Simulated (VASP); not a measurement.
# WSe2 in VASP: notebook, part 2 of 2

VASP 6.6.1. Earlier steps stand in the parts before.

**5. Single point, r2SCAN (atoms displaced along a vibrational mode)**

POSCAR reads:

```
WSe2
1.0
    3.3179375931      0.0000000000      0.0000000000
   -1.6589687966      2.8734182438      0.0000000000
    0.0000000000      0.0000000000     16.6581424200
W Se
1 2
Direct
   -0.0044848718     -0.0089697437      0.0000000000
    0.3385535967      0.6771071934      0.0997865200
    0.3385535967      0.6771071934      0.9002134800
```

INCAR.step1 reads:

```
SYSTEM = WSe2
  PREC = Accurate
  ENCUT = 520
  ISMEAR = 0
  SIGMA = 0.05
  LREAL = .False.
  LASPH = .True.
  NELM = 80
  NBANDS = 20
  GGA = PE
  ALGO = Normal
  EDIFF = 1E-4
  LWAVE = .True.
  LCHARG = .False.
```

INCAR.step2 reads:

```
SYSTEM = WSe2
  PREC = Accurate
  ENCUT = 520
  EDIFF = 1E-7
  ISMEAR = 0
  SIGMA = 0.05
  LREAL = .False.
  LASPH = .True.
  NELM = 80
  ALGO = Normal
  ISIF = 2
  LWAVE = .False.
  LCHARG = .True.
  METAGGA = R2SCAN
  LMIXTAU = .True.
  LELF = .True.
  LVHAR = .True.
  NBANDS = 20
  ISTART = 1
```

KPOINTS reads:

```
Automatic mesh
0
Gamma
  12 12 2
  0 0 0
```

Potentials or basis: VASP PAW PBE potentials, release 64 (W_sv, Se).

Run with:

```sh
> cat potpaw_PBE.64/W_sv/POTCAR potpaw_PBE.64/Se/POTCAR > POTCAR
> cp INCAR.step1 INCAR
> mpirun -np 1 vasp_std > vasp.out
> cp INCAR.step2 INCAR
> mpirun -np 1 vasp_std > vasp.out
```

OUTCAR:

```text
SYSTEM = WSe2
   PREC = Accurate
   ENCUT = 520
   EDIFF = 1E-7
   ISMEAR = 0
   LREAL = .False.
   LASPH = .True.
   NELM = 80
   ISIF = 2
   METAGGA = R2SCAN
   ISTART = 1

 ion  position               nearest neighbor table
   1  0.996  0.991  0.000-   2 2.52   3 2.52   2 2.52   3 2.52   2 2.58   3 2.58
   2  0.339  0.677  0.100-   1 2.52   1 2.52   1 2.58
   3  0.339  0.677  0.900-   1 2.52   1 2.52   1 2.58

  LATTYP: Found a hexagonal cell.
 ALAT       =     3.3179375931
 C/A-ratio  =     5.0206316281

  Lattice vectors:

 A1 = (   3.3179375931,   0.0000000000,   0.0000000000)
 A2 = (  -1.6589687966,   2.8734182438,   0.0000000000)
 A3 = (   0.0000000000,   0.0000000000,  16.6581424200)

Analysis of symmetry for initial positions (statically):
=====================================================================
 Subroutine PRICEL returns:
 Original cell was already a primitive cell.

 Routine SETGRP: Setting up the symmetry group for a
 hexagonal supercell.

 Subroutine GETGRP returns: Found  4 space group operations
 (whereof  4 operations were pure point group operations)
 out of a pool of 24 trial point group operations.

The static configuration has the point symmetry C_2v.

Analysis of symmetry for dynamics (positions and initial velocities):
=====================================================================
 Subroutine PRICEL returns:
 Original cell was already a primitive cell.

 Routine SETGRP: Setting up the symmetry group for a
 hexagonal supercell.

 Subroutine GETGRP returns: Found  4 space group operations
 (whereof  4 operations were pure point group operations)
 out of a pool of 24 trial point group operations.

The dynamic configuration has the point symmetry C_2v.

 Subroutine INISYM returns: Found  4 space group operations
 (whereof  4 operations are pure point group operations),
 and found     1 'primitive' translations

----------------------------------------------------------------------------------------

                                     Primitive cell

  volume of cell :     158.8158

  direct lattice vectors                    reciprocal lattice vectors
     3.317937593  0.000000000  0.000000000     0.301392046  0.174008779  0.000000000
    -1.658968797  2.873418244  0.000000000     0.000000000  0.348017558  0.000000000
     0.000000000  0.000000000 16.658142420     0.000000000  0.000000000  0.060030703

  length of vectors
     3.317937593  3.317937593 16.658142420     0.348017558  0.348017558  0.060030703

  position of ions in fractional coordinates (direct lattice)
     0.995515128  0.991030256  0.000000000
     0.338553597  0.677107193  0.099786520
     0.338553597  0.677107193  0.900213480

  ion indices of the primitive-cell ions
   primitive index   ion index
                 1           1
                 2           2
                 3           3

----------------------------------------------------------------------------------------

 KPOINTS: Automatic mesh

Automatic generation of k-mesh.
 Grid dimensions read from file:
 generate k-points for:   12   12    2

 Generating k-lattice:

  Cartesian coordinates                     Fractional coordinates (reciprocal lattice)
     0.025116004  0.014500732  0.000000000     0.083333333  0.000000000  0.000000000
     0.000000000  0.029001463  0.000000000     0.000000000  0.083333333  0.000000000
     0.000000000  0.000000000  0.030015351     0.000000000  0.000000000  0.500000000

  Length of vectors
     0.029001463  0.029001463  0.030015351

  Shift w.r.t. Gamma in fractional coordinates (k-lattice)
     0.000000000  0.000000000  0.000000000

 Subroutine IBZKPT returns following result:
 ===========================================

 Found     86 irreducible k-points:

 Following reciprocal coordinates:
            Coordinates               Weight
  0.000000  0.000000  0.000000      1.000000
  0.083333  0.000000  0.000000      4.000000
  0.000000  0.083333  0.000000      2.000000
  0.166667  0.000000  0.000000      4.000000
  0.000000  0.166667  0.000000      2.000000
  0.250000  0.000000  0.000000      4.000000
[... 16 lines left out ...]
 -0.083333  0.416667  0.000000      4.000000
 -0.416667  0.333333  0.000000      4.000000
 [... further k-points ...]
   k-points           NKPTS =     86   k-points in BZ     NKDIM =     86   number of bands    NBANDS=     20
   number of dos      NEDOS =    301   number of ions     NIONS =      3
   total plane-waves  NPLWV =  98784
   dimension x,y,z NGX =    28 NGY =   28 NGZ =  126
   dimension x,y,z NGXF=    56 NGYF=   56 NGZF=  252
   ions per type =               1   2
   NGX,Y,Z   is equivalent  to a cutoff of  14.03, 14.03, 12.57 a.u.
   NGXF,Y,Z  is equivalent  to a cutoff of  28.06, 28.06, 25.15 a.u.
 SYSTEM =  WSe2
   PREC   = accura    normal or accurate (medium, high low for compatibility)
   ISTART =      1    job   : 0-new  1-cont  2-samecut
   ICHARG =      0    charge: 1-file 2-atom 10-const
   ISPIN  =      1    spin polarized calculation?
   LNONCOLLINEAR =      F non collinear calculations
   LSORBIT =      F    spin-orbit coupling
   LASPH  =      T    aspherical Exc in radial PAW
   ENCUT  =  520.0 eV  38.22 Ry    6.18 a.u.   6.17  6.17 30.97*2*pi/ulx,y,z
   NELM   =     80;   NELMIN=  2; NELMDL=  0     # of ELM steps
   EDIFF  = 0.1E-06   stopping-criterion for ELM
   LREAL  =      F    real-space projection
   EDIFFG = 0.1E-05   stopping-criterion for IOM
   NSW    =      0    number of steps for IOM
   IBRION =     -1    ionic relax: 0-MD 1-quasi-New 2-CG
   NFREE  =      0    steps in history (QN), initial steepest desc. (CG)
   ISIF   =      2    stress and relaxation
   ISYM   =      2    0-nonsym 1-usesym 2-fastsym
   POTIM  = 0.5000    time-step for ionic-motion
   TEBEG  =    0.0;   TEEND  =   0.0 temperature during run
   PSTRESS=    0.0 pullay stress
   NELECT =      26.0000    total number of electrons
   NUPDOWN=      -1.0000    fix difference up-down
   EMIN   =  10.00;   EMAX   =-10.00  energy-range for DOS
   EFERMI =   0.00;   METHOD = LEGACY
   ISMEAR =     0;   SIGMA  =   0.05  broadening in eV -4-tet -1-fermi 0-gaus
   EFERMI_NEDOS =   21; number of points for ismear=-14 and -15
   IALGO  =     38    algorithm
   IMIX   =      4    mixing-type and parameters
     AMIX     =   0.40;   BMIX     =  1.00
     AMIX_MAG =   1.60;   BMIX_MAG =  1.00
  volume/ion in A,a.u.               =      52.94       357.25
  Fermi-wavevector in a.u.,A,eV,Ry     =   0.895574  1.692389 10.912587  0.802053
  Thomas-Fermi vector in A             =   2.017923
   LORBIT       =      0    0 simple, 1 ext, 2 COOP (PROOUT), +10 PAW based schemes
   METAGGA = R2SCAN    functional components
   LHFCALC =     F    Hartree Fock is set to
   AEXX    =    0.0000 exact exchange contribution
   IVDW    =     0    specifies the selected vdW correction
   LEPSILON=     F    determine dielectric tensor
   LRPA    =     F    only Hartree local field effects (RPA)
 non-spin polarized calculation
 Gauss-broadening in eV      SIGMA  =   0.05
  energy-cutoff  :      520.00
  volume of cell :      158.82
 maximum number of plane-waves:      4302
 NGX is ok and might be reduce to    28

 number of electron      25.9999997 magnetization

 Free energy of the ion-electron system (eV)
  ---------------------------------------------------
  ext. energy  EPLUGINS =         0.00000000
  ---------------------------------------------------
  free energy    TOTEN  =       -81.72156322 eV

  energy without entropy =      -81.72156322  energy(sigma->0) =      -81.72156322

 E-fermi :  -0.8579     XC(G=0):  -4.8225

 val. band max:       -1.0763366127   @ k =   0.3333   0.3333   0.0000
 cond. band min:       0.5538179651   @ k =   0.3333   0.3333   0.5000
 fundamental gap:      1.6301545778
 Fermi energy:        -0.8579013950

 k-point     1 :       0.0000    0.0000    0.0000
  band No.  band energies     occupation
      1     -77.0929      2.00000
      2     -40.6698      2.00000
      3     -40.5744      2.00000
      4     -40.5624      2.00000
      5     -16.4619      2.00000
      6     -15.1028      2.00000
[... 12 lines left out ...]
     19       4.5370      0.00000
[... 513 lines left out ...]
      4     -40.6185      2.00000
      5     -14.7648      2.00000
      6     -14.3379      2.00000
[... 12 lines left out ...]
     19       6.3037      0.00000
     20       6.6903      0.00000

 [... further k-points ...]

------------------------ aborting loop because EDIFF is reached ----------------------------------------

  FORCE on cell =-STRESS in cart. coord.  units (eV):
  Direction    XX          YY          ZZ          XY          YZ          ZX
  --------------------------------------------------------------------------------------
  -------------------------------------------------------------------------------------
  Total        0.3769271     -0.3746439      0.0911494      0.0000000      0.0000000      0.0000000
  in kB        3.8025448     -3.7795108      0.9195405      0.0000000      0.0000000      0.0000000
  external PRESSURE =       0.3141915 kB  Pullay stress =       0.0000000 kB

 VOLUME and BASIS-vectors are now :
 -----------------------------------------------------------------------------
  energy-cutoff  :      520.00
  volume of cell :      158.82
      direct lattice vectors                 reciprocal lattice vectors
     3.317937593  0.000000000  0.000000000     0.301392046  0.174008779  0.000000000
    -1.658968797  2.873418244  0.000000000     0.000000000  0.348017558  0.000000000
     0.000000000  0.000000000 16.658142420     0.000000000  0.000000000  0.060030703

 POSITION                                       TOTAL-FORCE (eV/Angst)
 -----------------------------------------------------------------------------------
      1.65897      2.84764      0.00000        -0.000000      1.040487      0.000000
     -0.00000      1.94561      1.66226         0.000000     -0.520243      0.030386
     -0.00000      1.94561     14.99588         0.000000     -0.520243     -0.030386
 -----------------------------------------------------------------------------------
    total drift:                               -0.000000      0.000118     -0.000000

  FREE ENERGIE OF THE ION-ELECTRON SYSTEM (eV)
  ---------------------------------------------------
  free  energy   TOTEN  =       -81.7215632202 eV

  energy  without entropy=      -81.7215632202  energy(sigma->0) =      -81.72156322
```

Wall time 15 min (1 thread of Intel Xeon 6975P-C (Granite Rapids), shared host); peak memory 0.51 GiB.

Results:

| Item | Value |
| --- | --- |
| Free energy | -81.7216 eV |
| Largest force | 1.040 eV/Å |
| Band gap on the k mesh | 1.63 eV |

Forces on the atoms (eV/Å):
```
W    0.000  1.040  0.000
Se   0.000 -0.520  0.030
Se   0.000 -0.520 -0.030
```

Levels at points of the mesh, in eV from the valence-band top:
```csv
k point,band 11,band 12,band 13,band 14,band 15,band 16
"(0.00, 0.00, 0.00)",-1.62,-1.14,-0.26,2.79,3.12,3.34
"(0.50, 0.00, 0.00)",-2.28,-1.27,-0.89,2.46,2.89,4.02
"(0.00, 0.50, 0.00)",-2.12,-1.14,-0.93,2.51,2.88,3.87
"(0.00, 0.00, 0.50)",-1.62,-1.14,-0.26,2.79,3.12,3.34
"(0.50, 0.00, 0.50)",-2.28,-1.27,-0.89,2.46,2.89,4.02
"(0.00, 0.50, 0.50)",-2.12,-1.14,-0.93,2.51,2.88,3.87
```

Caveat: the cell differs from its parent crystal (atoms displaced along a vibrational mode); there is no dipole correction, which matters where the two faces differ; the PAW data sets were made with another functional, which shifts forces and pressure a little; spin-orbit coupling is left out, which moves the levels of the heavy elements.

**6. Summary**

| cell | gap on the mesh (eV) | largest force (eV/Å) |
| --- | --- | --- |
| as given, atomic positions A | 1.62 | 2.04 |
| as given, atomic positions B | 1.63 | 1.07 |
| as given, atomic positions C | 1.62 | 2.16 |
| as given, atomic positions D | 1.63 | 1.04 |

Alike in all rows: task single point; level r2SCAN; potentials or basis VASP PAW PBE potentials, release 64 (W_sv, Se); no spin polarisation; k mesh 12 × 12 × 2; cutoff (eV) 520; smearing gaussian 0.05 eV.

Caveats: there is no dipole correction, which matters where the two faces differ; the PAW data sets were made with another functional, which shifts forces and pressure a little; spin-orbit coupling is left out, which moves the levels of the heavy elements.

Total energies depend on the potentials used, so only differences within one code and one set of settings carry meaning.
